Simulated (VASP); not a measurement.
# Bi (Im-3m) in VASP: single point with PBE

Aim: the single point of Bi with PBE.

Everything below comes from runs of VASP 6.6.1. Logs are shortened: lines on timing, memory, paths and dates and some standing lists are left out, and cuts for length are marked.

## Step 1: The cell of the first run

Symmetry: Im-3m, No. 229, cubic system. The conventional cell has a = 3.980 Å, b = 3.980 Å, c = 3.980 Å, α = 90.00°, β = 90.00°, γ = 90.00°. Within 4.5 Å of Bi (site symmetry m-3m) lie 14 Bi at 3.45 to 3.98 Å.

## Step 2: Single point, PBE

The input, INCAR:

```
SYSTEM = Bi
PREC = Accurate
ENCUT = 520
EDIFF = 1E-6
ISMEAR = 0
SIGMA = 0.1
LREAL = .FALSE.
LASPH = .TRUE.
NELM = 80
ALGO = Normal
ISIF = 2
LWAVE = .FALSE.
LCHARG = .TRUE.
GGA = PE
LELF = .TRUE.
LVHAR = .TRUE.
NBANDS = 14
```

The input, KPOINTS:

```
regular mesh
0
G
  14 14 14
  0 0 0
```

The input, POSCAR:

```
Bi
1.0
   -1.9900370585      1.9900370585      1.9900370585
    1.9900370585     -1.9900370585      1.9900370585
    1.9900370585      1.9900370585     -1.9900370585
Bi
1
Direct
    0.0000000000      0.0000000000      0.0000000000
```

Potentials or basis: VASP PAW PBE potentials, release 64 (Bi_d).

Command:

```sh
$ cat potpaw_PBE.64/Bi_d/POTCAR > POTCAR
$ mpirun -np 1 vasp_std > vasp.out
```

OUTCAR:

```text
SYSTEM = Bi
   PREC = Accurate
   ENCUT = 520
   EDIFF = 1E-6
   ISMEAR = 0
   LREAL = .FALSE.
   LASPH = .TRUE.
   NELM = 80
   ISIF = 2
   GGA = PE

 ion  position               nearest neighbor table
   1  0.000  0.000  0.000-

  LATTYP: Found a body centered cubic cell.
 ALAT       =     3.9800741170

  Lattice vectors:

 A1 = (  -1.9900370585,   1.9900370585,   1.9900370585)
 A2 = (   1.9900370585,  -1.9900370585,   1.9900370585)
 A3 = (   1.9900370585,   1.9900370585,  -1.9900370585)

Analysis of symmetry for initial positions (statically):
=====================================================================
 Subroutine PRICEL returns:
 Original cell was already a primitive cell.

 Routine SETGRP: Setting up the symmetry group for a
 body centered cubic supercell.

 Subroutine GETGRP returns: Found 48 space group operations
 (whereof 48 operations were pure point group operations)
 out of a pool of 48 trial point group operations.

The static configuration has the point symmetry O_h .

Analysis of symmetry for dynamics (positions and initial velocities):
=====================================================================
 Subroutine PRICEL returns:
 Original cell was already a primitive cell.

 Routine SETGRP: Setting up the symmetry group for a
 body centered cubic supercell.

 Subroutine GETGRP returns: Found 48 space group operations
 (whereof 48 operations were pure point group operations)
 out of a pool of 48 trial point group operations.

The dynamic configuration has the point symmetry O_h .

 Subroutine INISYM returns: Found 48 space group operations
 (whereof 48 operations are pure point group operations),
 and found     1 'primitive' translations

----------------------------------------------------------------------------------------

                                     Primitive cell

  volume of cell :      31.5242

  direct lattice vectors                    reciprocal lattice vectors
    -1.990037059  1.990037059  1.990037059     0.000000000  0.251251603  0.251251603
     1.990037059 -1.990037059  1.990037059     0.251251603  0.000000000  0.251251603
     1.990037059  1.990037059 -1.990037059     0.251251603  0.251251603  0.000000000

  length of vectors
     3.446845294  3.446845294  3.446845294     0.355323424  0.355323424  0.355323424

  position of ions in fractional coordinates (direct lattice)
     0.000000000  0.000000000  0.000000000

  ion indices of the primitive-cell ions
   primitive index   ion index
                 1           1

----------------------------------------------------------------------------------------

 KPOINTS: regular mesh

Automatic generation of k-mesh.
 Grid dimensions read from file:
 generate k-points for:   14   14   14

 Generating k-lattice:

  Cartesian coordinates                     Fractional coordinates (reciprocal lattice)
     0.000000000  0.017946543  0.017946543     0.071428571  0.000000000  0.000000000
     0.017946543  0.000000000  0.017946543     0.000000000  0.071428571  0.000000000
     0.017946543  0.017946543  0.000000000     0.000000000  0.000000000  0.071428571

  Length of vectors
     0.025380245  0.025380245  0.025380245

  Shift w.r.t. Gamma in fractional coordinates (k-lattice)
     0.000000000  0.000000000  0.000000000

 Subroutine IBZKPT returns following result:
 ===========================================

 Found    104 irreducible k-points:

 Following reciprocal coordinates:
            Coordinates               Weight
  0.000000  0.000000  0.000000      1.000000
  0.071429  0.000000  0.000000     12.000000
  0.142857  0.000000  0.000000     12.000000
  0.214286  0.000000  0.000000     12.000000
  0.285714  0.000000  0.000000     12.000000
  0.357143  0.000000  0.000000     12.000000
[... 16 lines left out ...]
  0.285714  0.285714  0.000000     24.000000
  0.357143  0.285714  0.000000     24.000000
 [... further k-points ...]
   k-points           NKPTS =    104   k-points in BZ     NKDIM =    104   number of bands    NBANDS=     14
   number of dos      NEDOS =    301   number of ions     NIONS =      1
   total plane-waves  NPLWV =  21952
   dimension x,y,z NGX =    28 NGY =   28 NGZ =   28
   dimension x,y,z NGXF=    56 NGYF=   56 NGZF=   56
   ions per type =               1
   NGX,Y,Z   is equivalent  to a cutoff of  13.50, 13.50, 13.50 a.u.
   NGXF,Y,Z  is equivalent  to a cutoff of  27.01, 27.01, 27.01 a.u.
 SYSTEM =  Bi
   PREC   = accura    normal or accurate (medium, high low for compatibility)
   ISTART =      0    job   : 0-new  1-cont  2-samecut
   ICHARG =      2    charge: 1-file 2-atom 10-const
   ISPIN  =      1    spin polarized calculation?
   LNONCOLLINEAR =      F non collinear calculations
   LSORBIT =      F    spin-orbit coupling
   LASPH  =      T    aspherical Exc in radial PAW
   ENCUT  =  520.0 eV  38.22 Ry    6.18 a.u.   6.41  6.41  6.41*2*pi/ulx,y,z
   NELM   =     80;   NELMIN=  2; NELMDL= -5     # of ELM steps
   EDIFF  = 0.1E-05   stopping-criterion for ELM
   LREAL  =      F    real-space projection
   EDIFFG = 0.1E-04   stopping-criterion for IOM
   NSW    =      0    number of steps for IOM
   IBRION =     -1    ionic relax: 0-MD 1-quasi-New 2-CG
   NFREE  =      0    steps in history (QN), initial steepest desc. (CG)
   ISIF   =      2    stress and relaxation
   ISYM   =      2    0-nonsym 1-usesym 2-fastsym
   POTIM  = 0.5000    time-step for ionic-motion
   TEBEG  =    0.0;   TEEND  =   0.0 temperature during run
   PSTRESS=    0.0 pullay stress
   NELECT =      15.0000    total number of electrons
   NUPDOWN=      -1.0000    fix difference up-down
   EMIN   =  10.00;   EMAX   =-10.00  energy-range for DOS
   EFERMI =   0.00;   METHOD = LEGACY
   ISMEAR =     0;   SIGMA  =   0.10  broadening in eV -4-tet -1-fermi 0-gaus
   EFERMI_NEDOS =   21; number of points for ismear=-14 and -15
   IALGO  =     38    algorithm
   IMIX   =      4    mixing-type and parameters
     AMIX     =   0.40;   BMIX     =  1.00
     AMIX_MAG =   1.60;   BMIX_MAG =  1.00
  volume/ion in A,a.u.               =      31.52       212.74
  Fermi-wavevector in a.u.,A,eV,Ry     =   1.278078  2.415218 22.224897  1.633484
  Thomas-Fermi vector in A             =   2.410641
   LORBIT       =      0    0 simple, 1 ext, 2 COOP (PROOUT), +10 PAW based schemes
   GGA     = PE    functional components
   LHFCALC =     F    Hartree Fock is set to
   AEXX    =    0.0000 exact exchange contribution
   IVDW    =     0    specifies the selected vdW correction
   LEPSILON=     F    determine dielectric tensor
   LRPA    =     F    only Hartree local field effects (RPA)
 non-spin polarized calculation
 Gauss-broadening in eV      SIGMA  =   0.10
  energy-cutoff  :      520.00
  volume of cell :       31.52
 maximum number of plane-waves:       887
 NGX is ok and might be reduce to    28
   NGX = 13   NGY = 13   NGZ = 13

 number of electron      14.9999997 magnetization

 Free energy of the ion-electron system (eV)
  ---------------------------------------------------
  ext. energy  EPLUGINS =         0.00000000
  ---------------------------------------------------
  free energy    TOTEN  =        -3.75186976 eV

  energy without entropy =       -3.74652757  energy(sigma->0) =       -3.74919867

 E-fermi :   7.6926     XC(G=0): -10.2324

 val. band max:        7.6795526942   @ k =   0.2143   0.2143   0.1429
 cond. band min:       7.6928874733   @ k =  -0.3571   0.4286   0.2857
 fundamental gap:      0.0133347791
 Fermi energy:         7.6926033287

 k-point     1 :       0.0000    0.0000    0.0000
  band No.  band energies     occupation
      1     -15.2777      2.00000
      2     -15.2777      2.00000
      3     -15.2777      2.00000
      4     -15.1544      2.00000
      5     -15.1544      2.00000
      6      -5.6767      2.00000
      7      12.7817      0.00000
      8      12.7817      0.00000
      9      12.7817      0.00000
     10      16.7180      0.00000
     11      18.2289      0.00000
     12      18.2289      0.00000
     13      18.2289      0.00000
     14      19.3549      0.00000

 k-point     2 :       0.0714    0.0000    0.0000
  band No.  band energies     occupation
      1     -15.2796      2.00000
      2     -15.2744      2.00000
      3     -15.2679      2.00000
      4     -15.1566      2.00000
      5     -15.1547      2.00000
      6      -5.5852      2.00000
      7      11.7989      0.00000
      8      12.4994      0.00000
      9      12.7005      0.00000
     10      17.0871      0.00000
     11      17.7016      0.00000
     12      17.7018      0.00000
     13      18.0717      0.00000
     14      19.7579      0.00000

 k-point     3 :       0.1429    0.0000    0.0000
  band No.  band energies     occupation
      1     -15.2848      2.00000
      2     -15.2658      2.00000
      3     -15.2403      2.00000
      4     -15.1622      2.00000
      5     -15.1557      2.00000
      6      -5.3130      2.00000
      7       9.9274      0.00000
      8      11.8290      0.00000
      9      12.4674      0.00000
     10      16.0542      0.00000
     11      16.9814      0.00000
     12      17.9324      0.00000
     13      18.7804      0.00000
     14      20.7733      0.00000

 k-point     4 :       0.2143    0.0000    0.0000
  band No.  band energies     occupation
      1     -15.2923      2.00000
      2     -15.2558      2.00000
      3     -15.2002      2.00000
      4     -15.1685      2.00000
      5     -15.1572      2.00000
      6      -4.8696      2.00000
      7       7.9403      0.00046
      8      11.0495      0.00000
      9      12.1290      0.00000
     10      15.1602      0.00000
     11      16.3702      0.00000
     12      18.0756      0.00000
     13      19.4964      0.00000
     14      22.1472      0.00000

 k-point     5 :       0.2857    0.0000    0.0000
  band No.  band energies     occupation
      1     -15.3007      2.00000
      2     -15.2495      2.00000
      3     -15.1710      2.00000
      4     -15.1589      2.00000
      5     -15.1551      2.00000
      6      -4.2791      2.00000
      7       6.0649      2.00000
      8      10.3352      0.00000
      9      11.7650      0.00000
     10      14.4931      0.00000
     11      15.8944      0.00000
[... 276 lines left out ...]
 k-point    22 :       0.3571    0.2143    0.0000
  band No.  band energies     occupation
      1     -15.2891      2.00000
      2     -15.2236      2.00000
      3     -15.1751      2.00000
      4     -15.1601      2.00000
      5     -15.1073      2.00000
      6      -2.4536      2.00000
      7       3.5843      2.00000
      8       6.3435      2.00000
      9      10.2254      0.00000
     10      15.6018      0.00000
     11      18.1693      0.00000
     12      19.7159      0.00000
     13      19.9423      0.00000
     14      24.4663      0.00000

 k-point    23 :       0.2857    0.2857    0.0000
  band No.  band energies     occupation
      1     -15.2851      2.00000
      2     -15.2123      2.00000
      3     -15.1804      2.00000
      4     -15.1583      2.00000
      5     -15.1175      2.00000
      6      -2.4261      2.00000
      7       4.0198      2.00000
      8       5.6271      2.00000
      9      10.1633      0.00000
     10      16.0805      0.00000
     11      17.6567      0.00000
     12      19.6500      0.00000
     13      22.0115      0.00000
     14      22.2928      0.00000

 k-point    24 :       0.3571    0.2857    0.0000
  band No.  band energies     occupation
      1     -15.2840      2.00000
      2     -15.2041      2.00000
      3     -15.1860      2.00000
      4     -15.1487      2.00000
      5     -15.1256      2.00000
      6      -2.2540      2.00000
      7       4.0690      2.00000
      8       5.1168      2.00000
      9      10.0915      0.00000
     10      16.1922      0.00000
     11      18.1620      0.00000
     12      18.8233      0.00000
     13      22.0837      0.00000
     14      24.1623      0.00000

 [... further k-points ...]
[... 5 lines left out ...]
  --------------------------------------------------------------------------------------
  -------------------------------------------------------------------------------------
  Total       -0.0061534     -0.0061534     -0.0061534      0.0000000      0.0000000      0.0000000
  in kB       -0.3127393     -0.3127393     -0.3127393      0.0000000      0.0000000      0.0000000
  external PRESSURE =      -0.3127393 kB  Pullay stress =       0.0000000 kB

 VOLUME and BASIS-vectors are now :
 -----------------------------------------------------------------------------
  energy-cutoff  :      520.00
  volume of cell :       31.52
      direct lattice vectors                 reciprocal lattice vectors
    -1.990037059  1.990037059  1.990037059     0.000000000  0.251251603  0.251251603
     1.990037059 -1.990037059  1.990037059     0.251251603  0.000000000  0.251251603
     1.990037059  1.990037059 -1.990037059     0.251251603  0.251251603  0.000000000

 POSITION                                       TOTAL-FORCE (eV/Angst)
 -----------------------------------------------------------------------------------
      0.00000      0.00000      0.00000        -0.000000     -0.000000      0.000000
 -----------------------------------------------------------------------------------
    total drift:                               -0.000000     -0.000000     -0.000000

  FREE ENERGIE OF THE ION-ELECTRON SYSTEM (eV)
  ---------------------------------------------------
  free  energy   TOTEN  =        -3.7518697637 eV

  energy  without entropy=       -3.7465275679  energy(sigma->0) =       -3.74919867
```

Run time: 34 s. Hardware: 1 thread of Intel Xeon 6975P-C, shared host; peak memory 0.18 GiB.

Results:

```yaml
Free_energy: -3.7519 eV
Pressure: 0.0 GPa
```

Caveat: spin-orbit coupling is left out, which moves the levels of the heavy elements.
